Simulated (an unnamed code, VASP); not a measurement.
Two plane-wave programs on TaBiO

```
Ta Bi O
1.0
     3.06954    0.00000    0.00000
     0.00000    3.06954    0.00000
     0.00000    0.00000   11.42832
Ta Bi O
2 2 2
Direct
  0.00000 0.50000 0.63181
  0.50000 0.00000 0.36819
  0.50000 0.00000 0.83673
  0.00000 0.50000 0.16327
  0.00000 0.50000 0.44153
  0.50000 0.00000 0.55847
```

Change from the starting cell: species swapped into the TaMoN type (P4/nmm, No. 129).

Alike in both runs: functional PBE; k mesh 6 × 6 × 2; occupations gaussian, width 0.1 eV; no spin polarisation.

The unnamed code relaxed the structure, and its values are those at the end. VASP's run is a single point on that final structure, the one shown.

|  | VASP | unnamed code |
| --- | --- | --- |
| version | VASP 6.6.1 | unnamed code |
| potentials or method | VASP PAW PBE potentials, release 64 (Ta_pv, Bi_d, O) | scalar-relativistic, plane waves, PAW |
| plane-wave cutoff (eV) | 520 | 420 |
| valence electrons in the cell | 64 | 68 |

The unnamed code gave:

| Quantity | Value |
| --- | --- |
| gap on the k mesh at the Fermi level (eV) | none |
| pressure (GPa) | 0.0 |
| rms of the force components (eV/Å) | 0.006 |

Estimate VASP's values.

gap on the k mesh at the Fermi level (eV): none; pressure (GPa): 0.1; rms of the force components (eV/Å): 0.015.

A gap of «none» marks a metal or a gap that the smearing closes. With one functional, cell and mesh, what is left measures potentials, basis and numerics. VASP's potentials hold 64 valence electrons a cell and the unnamed code's 68, so a difference there can come from the potentials and not from the codes.

Spin-orbit coupling is off throughout.

Cost of the runs:

- unnamed code: 99 s of wall time on 1 thread of an Arm Neoverse V1, started by `dft run input.yaml --threads 1 --pin off --max-ram 2560MiB --backend cpu --events-out ev --progress --plain --runs-dir out`.

Each time is that of a single run on a shared host, so it is rough. The unnamed code's time covers its whole relaxation, of 17 steps. The unnamed code was a development build.
